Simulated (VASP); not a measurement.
**ZrSn2S3: relaxation of cell and atoms with PBE**

Crystal: ZrSn2S3.

```xyz
6
Lattice="3.0505 1.7612 4.5488 -3.0505 1.7612 4.5488 0.0000 -3.5225 4.5488" Properties=species:S:1:pos:R:3 pbc="T T T"
Zr    0.0000    0.0000    0.0000
Sn    0.0000    0.0000    8.5573
Sn    0.0000    0.0000    5.0892
S    -1.5253    0.8806    2.2744
S     1.5253    0.8806    2.2744
S     0.0000   -1.7612    2.2744
```

The cell was generated, and may not be a known phase.

| Property | Result |
| --- | --- |
| Program | VASP 6.6.1 |
| Task | relaxation of cell and atoms |
| Functional | PBE |
| Potentials or basis | VASP PAW PBE potentials, release 64 (Zr_sv, Sn_d, S) |
| Cutoff | 600 eV |
| k mesh | 6 × 6 × 6 |
| Occupations | gaussian, width 0.1 eV |
| Spin | no spin polarisation |
| Dipole correction | no |
| Further INCAR settings | ALGO = Normal; EDIFF = 1e-07; IBRION = 2; EDIFFG = -0.04; NSW = 90; ISIF = 3 |

| Property | Result |
| --- | --- |
| Relaxed volume | 23.89 Å³/atom |
| Relaxed cell | a = 5.267 Å, b = 5.267 Å, c = 5.267 Å, α = 83.31°, β = 83.31°, γ = 83.31° |
| Space group after relaxing (to 0.1 Å) | R-3m (No. 166) |
| Energy gained by relaxing | 588.2 meV/atom |
| Ionic steps | 15 |
| Pressure after relaxing | 0.2 GPa |
| Largest force after relaxing | 0.006 eV/Å |
| Band gap on the k mesh | zero (bands 29 and 30 overlap by 1.88 eV) |

Forces in eV/Å, atoms in the order of the input:
```
Zr   0.000  0.000  0.000
Sn   0.000  0.000 -0.006
Sn   0.000  0.000  0.006
S    0.000  0.000  0.000
S    0.000  0.000  0.000
S    0.000  0.000  0.000
```

Step by step:
| step | energy change (eV) | largest force (eV/Å) | pressure (GPa) | volume (Å³) |
| --- | --- | --- | --- | --- |
| 1 | 0.0000 | 0.3067 | -9.06 | 146.64 |
| 2 | -1.7580 | 0.4443 | 5.42 | 118.65 |
| 3 | -1.7629 | 0.4636 | 6.26 | 117.82 |
| 4 | -2.5742 | 1.4862 | 11.58 | 118.02 |
| 5 | -2.5708 | 1.5168 | 11.78 | 118.00 |
| 6 | -3.2882 | 1.2421 | 1.51 | 133.85 |
| 7 | -3.3317 | 1.1714 | -1.11 | 140.09 |
| 8 | -3.3318 | 1.1743 | -0.89 | 139.52 |
| 9 | -3.4117 | 0.7850 | -0.51 | 139.13 |
| 10 | -3.4904 | 0.2129 | 0.55 | 138.34 |
| 11 | -3.4963 | 0.0440 | 0.99 | 138.08 |
| 12 | -3.5088 | 0.0579 | -0.09 | 140.74 |
| 13 | -3.5095 | 0.0637 | -0.40 | 141.56 |
| 14 | -3.5188 | 0.0432 | -0.24 | 142.12 |
| 15 | -3.5292 | 0.0058 | 0.20 | 143.32 |

Final structure:
```
CELL_PARAMETERS angstrom
3.50034 2.02092 3.37669
-3.50034 2.02092 3.37669
0.00000 -4.04184 3.37669
ATOMIC_POSITIONS crystal
Zr 0.00000 0.00000 0.00000
Sn 0.65921 0.65921 0.65921
Sn 0.34079 0.34079 0.34079
S 0.00000 0.50000 0.00000
S 0.50000 0.00000 0.00000
S 0.00000 0.00000 0.50000
```

Levels at points of the mesh, in eV from the Fermi level:
```csv
k point,band 27,band 28,band 29,band 30,band 31,band 32
"(0.00, 0.00, 0.00)",-2.33,-1.96,-1.36,-1.19,-1.19,0.27
"(0.50, 0.00, 0.00)",-2.65,-2.36,-0.64,0.60,0.66,0.92
"(0.50, 0.50, 0.00)",-2.79,-2.34,0.69,0.72,0.85,1.09
"(0.50, 0.50, 0.50)",-1.73,-1.49,-0.47,1.23,1.23,1.72
```

Run time: 23 min on 1 thread of Intel(R) Xeon(R) 6975P-C (Granite Rapids), on a shared host, peak memory 0.47 GiB.

Caveat: spin-orbit coupling is left out, which moves the levels of the heavy elements.
